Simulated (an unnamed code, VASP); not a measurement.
## BaS in VASP and in the unnamed code

```xyz
2
Lattice="0.0053 3.1925 3.2098 3.2044 0.0078 3.2073 3.2169 3.2025 -0.0047" Properties=species:S:1:pos:R:3 pbc="T T T"
Ba    3.2034    3.2418    3.2063
S     0.0099   -0.0404   -0.0001
```

Change from the starting cell: all atoms moved at random (sigma 0.1 Å), cell strained at random (1 %).

Alike in both runs: task single point; functional PBE; k mesh 10 × 10 × 10; occupations gaussian, width 0.05 eV; no spin polarisation.

```csv
,VASP,unnamed code
version,VASP 6.6.1,unnamed code
potentials or method,"VASP PAW PBE potentials, release 64 (Ba_sv, S)","scalar-relativistic, plane waves, PAW"
plane-wave cutoff (eV),520,420
valence electrons in the cell,16,16
```

```tsv
	VASP	unnamed code	unnamed code less VASP
gap on the k mesh at the Fermi level (eV)	2.12	2.22	+0.097
least direct gap on the mesh (eV)	2.27	2.34	+0.065
pressure (GPa)	1.0	0.5	-0.58
traceless stress, the component that is largest in VASP (GPa)	0.47	0.43	-0.042
rms of the force components (eV/Å)	0.105	0.096	-0.0093
```

Atom by atom the forces differ by 0.009 eV/Å (rms over components). The functional is the same, so the differences come from potentials, cutoffs and numerics.

Neither program's run includes spin-orbit coupling.

Run times:

- unnamed code: 20 s of wall time on 4 threads of an Arm Neoverse N1, started by `dft run input.yaml --threads 4 --pin off --max-ram 7168MiB --backend cpu --events-out ev --progress --plain --runs-dir out`.

Each run was timed once on a shared host, so it is rough. A run may also have computed things that aren't shown. The unnamed code was a development build. These times show the scale of the cost.
